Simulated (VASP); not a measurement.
# Pd (Fd-3m) in VASP: further runs

Pd is run at these levels: PBE; tasks: relaxation of cell and atoms, single point.

All numbers are computed with VASP 6.6.1; they aren't measurements. Logs are shortened: lines on timing, memory, paths and dates and some standing lists are left out, and cuts for length are marked.

### Step 1. The cell of the first run

The structure is cubic, space group Fd-3m (No. 227). The conventional cell has a = 5.416 Å, b = 5.416 Å, c = 5.416 Å, α = 90.00°, β = 90.00°, γ = 90.00°. Pd (site symmetry -43m) has 4 Pd at 2.35 Å within 3.1 Å.

This isn't the form of Pd at room conditions, which is fcc.

### Step 2. Relaxation of cell and atoms, PBE, collinear spin

Input file INCAR:

```
SYSTEM = Pd
  ALGO = Normal
  EDIFF = 1E-6
  EDIFFG = -0.01
  ENCUT = 600
  GGA = PE
  IBRION = 2
  ISIF = 3
  ISMEAR = -1
  ISPIN = 2
  LASPH = .True.
  LCHARG = .False.
  LMAXMIX = 4
  LORBIT = 11
  LREAL = .False.
  LWAVE = .False.
  MAGMOM = 0.5 0.5
  NELM = 150
  NSW = 80
  PREC = Accurate
  SIGMA = 0.05
```

Input file KPOINTS:

```
k-points
0
Gamma
  10 10 10
  0 0 0
```

Input file POSCAR:

```
Pd
1.0
    0.0000000000      2.7082278367      2.7082278367
    2.7082278367      0.0000000000      2.7082278367
    2.7082278367      2.7082278367      0.0000000000
Pd
2
Direct
    0.1250000000      0.1250000000      0.1250000000
    0.8750000000      0.8750000000      0.8750000000
```

Potentials or basis: VASP PAW PBE potentials, release 64 (Pd).

Launch:

```bash
> cat potpaw_PBE.64/Pd/POTCAR > POTCAR
> mpirun -np 1 vasp_std > vasp.out
```

OUTCAR:

```text
SYSTEM = Pd
   EDIFF = 1E-6
   EDIFFG = -0.01
   ENCUT = 600
   GGA = PE
   IBRION = 2
   ISIF = 3
   ISMEAR = -1
   ISPIN = 2
   LASPH = .True.
   LORBIT = 11
   LREAL = .False.
   NELM = 150
   NSW = 80
   PREC = Accurate

 ion  position               nearest neighbor table
   1  0.125  0.125  0.125-   2 2.35   2 2.35   2 2.35   2 2.35
   2  0.875  0.875  0.875-   1 2.35   1 2.35   1 2.35   1 2.35

  LATTYP: Found a face centered cubic cell.
 ALAT       =     5.4164556734

  Lattice vectors:

 A1 = (   0.0000000000,   2.7082278367,   2.7082278367)
 A2 = (   2.7082278367,   0.0000000000,   2.7082278367)
 A3 = (   2.7082278367,   2.7082278367,   0.0000000000)

Analysis of symmetry for initial positions (statically):
=====================================================================
 Subroutine PRICEL returns:
 Original cell was already a primitive cell.

 Routine SETGRP: Setting up the symmetry group for a
 face centered cubic supercell.

 Subroutine GETGRP returns: Found 48 space group operations
 (whereof 12 operations were pure point group operations)
 out of a pool of 48 trial point group operations.

The static configuration has the point symmetry D_3d.
 The point group associated with its full space group is O_h .

Analysis of symmetry for dynamics (positions and initial velocities):
=====================================================================
 Subroutine PRICEL returns:
 Original cell was already a primitive cell.

 Routine SETGRP: Setting up the symmetry group for a
 face centered cubic supercell.

 Subroutine GETGRP returns: Found 48 space group operations
 (whereof 12 operations were pure point group operations)
 out of a pool of 48 trial point group operations.

The dynamic configuration has the point symmetry D_3d.
 The point group associated with its full space group is O_h .

Analysis of structural, dynamic, and magnetic symmetry:
=====================================================================
 Subroutine PRICEL returns:
 Original cell was already a primitive cell.

 Routine SETGRP: Setting up the symmetry group for a
 face centered cubic supercell.

 Subroutine GETGRP returns: Found 48 space group operations
 (whereof 12 operations were pure point group operations)
 out of a pool of 48 trial point group operations.

The overall configuration has the point symmetry D_3d.
 The point group associated with its full space group is O_h .

 Subroutine INISYM returns: Found 48 space group operations
 (whereof 12 operations are pure point group operations),
 and found     1 'primitive' translations

----------------------------------------------------------------------------------------

                                     Primitive cell

  volume of cell :      39.7270

  direct lattice vectors                    reciprocal lattice vectors
     0.000000000  2.708227837  2.708227837    -0.184622576  0.184622576  0.184622576
     2.708227837  0.000000000  2.708227837     0.184622576 -0.184622576  0.184622576
     2.708227837  2.708227837  0.000000000     0.184622576  0.184622576 -0.184622576

  length of vectors
     3.830012537  3.830012537  3.830012537     0.319775682  0.319775682  0.319775682

  position of ions in fractional coordinates (direct lattice)
     0.125000000  0.125000000  0.125000000
     0.875000000  0.875000000  0.875000000

  ion indices of the primitive-cell ions
   primitive index   ion index
                 1           1
                 2           2

----------------------------------------------------------------------------------------

 KPOINTS: k-points

Automatic generation of k-mesh.
 Grid dimensions read from file:
 generate k-points for:   10   10   10

 Generating k-lattice:

  Cartesian coordinates                     Fractional coordinates (reciprocal lattice)
    -0.018462258  0.018462258  0.018462258     0.100000000  0.000000000  0.000000000
     0.018462258 -0.018462258  0.018462258     0.000000000  0.100000000  0.000000000
     0.018462258  0.018462258 -0.018462258     0.000000000  0.000000000  0.100000000

  Length of vectors
     0.031977568  0.031977568  0.031977568

  Shift w.r.t. Gamma in fractional coordinates (k-lattice)
     0.000000000  0.000000000  0.000000000

 Subroutine IBZKPT returns following result:
 ===========================================

 Found     47 irreducible k-points:

 Following reciprocal coordinates:
            Coordinates               Weight
  0.000000  0.000000  0.000000      1.000000
  0.100000  0.000000  0.000000      8.000000
  0.200000  0.000000  0.000000      8.000000
  0.300000  0.000000  0.000000      8.000000
  0.400000  0.000000  0.000000      8.000000
  0.500000  0.000000  0.000000      4.000000
[... 16 lines left out ...]
  0.300000  0.300000  0.000000      6.000000
  0.400000  0.300000  0.000000     24.000000
 [... further k-points ...]
   k-points           NKPTS =     47   k-points in BZ     NKDIM =     47   number of bands    NBANDS=     15
   number of dos      NEDOS =    301   number of ions     NIONS =      2
   total plane-waves  NPLWV =  32768
   dimension x,y,z NGX =    32 NGY =   32 NGZ =   32
   dimension x,y,z NGXF=    64 NGYF=   64 NGZF=   64
   ions per type =               2
   NGX,Y,Z   is equivalent  to a cutoff of  13.89, 13.89, 13.89 a.u.
   NGXF,Y,Z  is equivalent  to a cutoff of  27.78, 27.78, 27.78 a.u.
 SYSTEM =  Pd
   PREC   = accura    normal or accurate (medium, high low for compatibility)
   ISTART =      0    job   : 0-new  1-cont  2-samecut
   ICHARG =      2    charge: 1-file 2-atom 10-const
   ISPIN  =      2    spin polarized calculation?
   LNONCOLLINEAR =      F non collinear calculations
   LSORBIT =      F    spin-orbit coupling
   LASPH  =      T    aspherical Exc in radial PAW
   ENCUT  =  600.0 eV  44.10 Ry    6.64 a.u.   7.65  7.65  7.65*2*pi/ulx,y,z
   NELM   =    150;   NELMIN=  2; NELMDL= -5     # of ELM steps
   EDIFF  = 0.1E-05   stopping-criterion for ELM
   LREAL  =      F    real-space projection
   EDIFFG = -.1E-01   stopping-criterion for IOM
   NSW    =     80    number of steps for IOM
   IBRION =      2    ionic relax: 0-MD 1-quasi-New 2-CG
   NFREE  =      1    steps in history (QN), initial steepest desc. (CG)
   ISIF   =      3    stress and relaxation
   ISYM   =      2    0-nonsym 1-usesym 2-fastsym
   POTIM  = 0.5000    time-step for ionic-motion
   TEBEG  =    0.0;   TEEND  =   0.0 temperature during run
   PSTRESS=    0.0 pullay stress
   NELECT =      20.0000    total number of electrons
   NUPDOWN=      -1.0000    fix difference up-down
   EMIN   =  10.00;   EMAX   =-10.00  energy-range for DOS
   EFERMI =   0.00;   METHOD = LEGACY
   ISMEAR =    -1;   SIGMA  =   0.05  broadening in eV -4-tet -1-fermi 0-gaus
   EFERMI_NEDOS =   21; number of points for ismear=-14 and -15
   IALGO  =     38    algorithm
   IMIX   =      4    mixing-type and parameters
     AMIX     =   0.40;   BMIX     =  1.00
     AMIX_MAG =   1.60;   BMIX_MAG =  1.00
  volume/ion in A,a.u.               =      19.86       134.05
  Fermi-wavevector in a.u.,A,eV,Ry     =   1.302336  2.461058 23.076548  1.696078
  Thomas-Fermi vector in A             =   2.433411
   LORBIT       =     11    0 simple, 1 ext, 2 COOP (PROOUT), +10 PAW based schemes
   GGA     = PE    functional components
   LHFCALC =     F    Hartree Fock is set to
   AEXX    =    0.0000 exact exchange contribution
   IVDW    =     0    specifies the selected vdW correction
   LEPSILON=     F    determine dielectric tensor
   LRPA    =     F    only Hartree local field effects (RPA)
 conjugate gradient relaxation of ions
 spin polarized calculation
  energy-cutoff  :      600.00
  volume of cell :       39.73
 maximum number of plane-waves:      1363
   NGX = 15   NGY = 15   NGZ = 15

--------------------------------------- Ionic step        1  -------------------------------------------

 number of electron      19.9999998 magnetization       0.9181452

 Free energy of the ion-electron system (eV)
  ---------------------------------------------------
  ext. energy  EPLUGINS =         0.00000000
  ---------------------------------------------------
  free energy    TOTEN  =        -7.66218887 eV

  energy without entropy =       -7.63138456  energy(sigma->0) =       -7.64678672

 E-fermi :   6.3596     XC(G=0): -11.0677

 val. band max:        6.3590716206   @ k =   0.4000   0.3000   0.1000
 cond. band min:       6.3667991726   @ k =   0.5000   0.4000   0.0000
 fundamental gap:      0.0077275519
 Fermi energy:         6.3595799701

 spin component 1

 k-point     1 :       0.0000    0.0000    0.0000
  band No.  band energies     occupation
      1       0.6467      1.00000
      2       1.7112      1.00000
      3       1.7112      1.00000
      4       1.9881      1.00000
      5       1.9881      1.00000
      6       1.9881      1.00000
      7       4.3853      1.00000
      8       4.3853      1.00000
      9       4.3853      1.00000
     10       5.9992      0.99926
     11       5.9992      0.99926
     12      19.4057      0.00000
     13      19.4152      0.00000
     14      19.4152      0.00000
     15      19.4153      0.00000

 k-point     2 :       0.1000    0.0000    0.0000
  band No.  band energies     occupation
      1       0.8177      1.00000
      2       1.6083      1.00000
      3       1.6083      1.00000
      4       1.9912      1.00000
      5       2.1392      1.00000
      6       2.1392      1.00000
      7       4.3061      1.00000
      8       4.3653      1.00000
      9       4.3653      1.00000
     10       5.9992      0.99926
     11       5.9992      0.99926
     12      16.7609      0.00000
[... 1799 lines left out ...]
 VOLUME and BASIS-vectors are now :
 -----------------------------------------------------------------------------
  energy-cutoff  :      600.00
  volume of cell :       48.94
      direct lattice vectors                 reciprocal lattice vectors
    -0.000000000  2.903245058  2.903245058    -0.172221080  0.172221080  0.172221080
     2.903245058  0.000000000  2.903245058     0.172221080 -0.172221080  0.172221080
     2.903245058  2.903245058  0.000000000     0.172221080  0.172221080 -0.172221080

 POSITION                                       TOTAL-FORCE (eV/Angst)
 -----------------------------------------------------------------------------------
      0.72581      0.72581      0.72581         0.000000      0.000000      0.000000
      5.08068      5.08068      5.08068        -0.000000     -0.000000     -0.000000
 -----------------------------------------------------------------------------------
    total drift:                                0.000000      0.000000     -0.000000

  FREE ENERGIE OF THE ION-ELECTRON SYSTEM (eV)
  ---------------------------------------------------
  free  energy   TOTEN  =        -8.2017588170 eV

  energy  without entropy=       -8.1654463712  energy(sigma->0) =       -8.18360259

--------------------------------------- Ionic step        4  -------------------------------------------

 number of electron      20.0000001 magnetization      -0.9277189

 Free energy of the ion-electron system (eV)
  ---------------------------------------------------
  ext. energy  EPLUGINS =         0.00000000
  ---------------------------------------------------
  free energy    TOTEN  =        -8.20186098 eV

  energy without entropy =       -8.16571484  energy(sigma->0) =       -8.18378791

 E-fermi :   4.0010     XC(G=0):  -9.9427

 val. band max:        3.9943070192   @ k =  -0.3000   0.3000   0.1000
 cond. band min:       4.0016757746   @ k =  -0.4000   0.3000   0.1000
 fundamental gap:      0.0073687554
 Fermi energy:         4.0009971919

 spin component 1

 k-point     1 :       0.0000    0.0000    0.0000
  band No.  band energies     occupation
      1      -0.5040      1.00000
      2       0.7859      1.00000
      3       0.7859      1.00000
      4       0.9224      1.00000
      5       0.9224      1.00000
      6       0.9224      1.00000
      7       2.8073      1.00000
      8       2.8073      1.00000
      9       2.8073      1.00000
     10       3.9474      0.74494
     11       3.9474      0.74494
     12      15.5857      0.00000
     13      15.5857      0.00000
     14      15.5857      0.00000
     15      16.0473      0.00000

 k-point     2 :       0.1000    0.0000    0.0000
  band No.  band energies     occupation
      1      -0.3614      1.00000
      2       0.6932      1.00000
      3       0.6932      1.00000
      4       0.9258      1.00000
      5       1.0528      1.00000
      6       1.0528      1.00000
      7       2.7553      1.00000
      8       2.7916      1.00000
      9       2.7916      1.00000
     10       3.9505      0.73307
     11       3.9505      0.73307
     12      13.2490      0.00000
[... 848 lines left out ...]
 VOLUME and BASIS-vectors are now :
 -----------------------------------------------------------------------------
  energy-cutoff  :      600.00
  volume of cell :       48.74
      direct lattice vectors                 reciprocal lattice vectors
    -0.000000000  2.899344711  2.899344711    -0.172452761  0.172452761  0.172452761
     2.899344711  0.000000000  2.899344711     0.172452761 -0.172452761  0.172452761
     2.899344711  2.899344711  0.000000000     0.172452761  0.172452761 -0.172452761

 POSITION                                       TOTAL-FORCE (eV/Angst)
 -----------------------------------------------------------------------------------
      0.72484      0.72484      0.72484         0.000000      0.000000      0.000000
      5.07385      5.07385      5.07385        -0.000000     -0.000000     -0.000000
 -----------------------------------------------------------------------------------
    total drift:                                0.000000      0.000000     -0.000000

  FREE ENERGIE OF THE ION-ELECTRON SYSTEM (eV)
  ---------------------------------------------------
  free  energy   TOTEN  =        -8.2018609772 eV

  energy  without entropy=       -8.1657148436  energy(sigma->0) =       -8.18378791

 reached required accuracy - stopping structural energy minimisation

 total charge

# of ion       s       p       d       tot
------------------------------------------
    1        0.492   0.293   8.514   9.299
    2        0.492   0.293   8.514   9.299
--------------------------------------------------
tot          0.984   0.586  17.028  18.597

 magnetization (x)

# of ion       s       p       d       tot
------------------------------------------
    1        0.006   0.002  -0.463  -0.455
    2        0.006   0.002  -0.463  -0.455
--------------------------------------------------
tot          0.012   0.004  -0.926  -0.911
```

Wall time 1.7 min (1 thread of Intel Xeon 8481C, shared host); peak memory 0.24 GiB.

What came out:

```
Free energy                                           : -8.2019 eV
Relaxed volume                                        : 24.37 Å³/atom
Relaxed cell                                          : a = 4.100 Å, b = 4.100 Å, c = 4.100 Å, α = 60.00°, β = 60.00°, γ = 60.00°
Space group after relaxing (to 0.1 Å)                 : Fd-3m (No. 227)
Energy gained by relaxing                             : 269.8 meV/atom
Ionic steps                                           : 4
Pressure after relaxing                               : 0.0 GPa
Net moment                                            : -0.93 μB per cell
Site moments                                          : Pd -0.46 μB
Valence electrons inside the program's atomic spheres : Pd 9.30
```

The path:
```csv
step,energy change (eV),largest force (eV/Å),pressure (GPa),volume (Å³)
1,0.0000,0.0000,23.79,39.73
2,-0.2351,0.0000,-7.59,59.21
3,-0.5396,0.0000,-0.21,48.94
4,-0.5397,0.0000,0.05,48.74
```

Final structure:
```yaml
crystal:
  lattice:
    - [0.00000, 2.89934, 2.89934]
    - [2.89934, 0.00000, 2.89934]
    - [2.89934, 2.89934, 0.00000]
  atoms:
    - { symbol: Pd, position: [0.12500, 0.12500, 0.12500] }
    - { symbol: Pd, position: [0.87500, 0.87500, 0.87500] }
```

Caveat: the volume moved by over 15 % at a fixed basis, so the end points are rough.

(Part 1 of 2 ends here.)
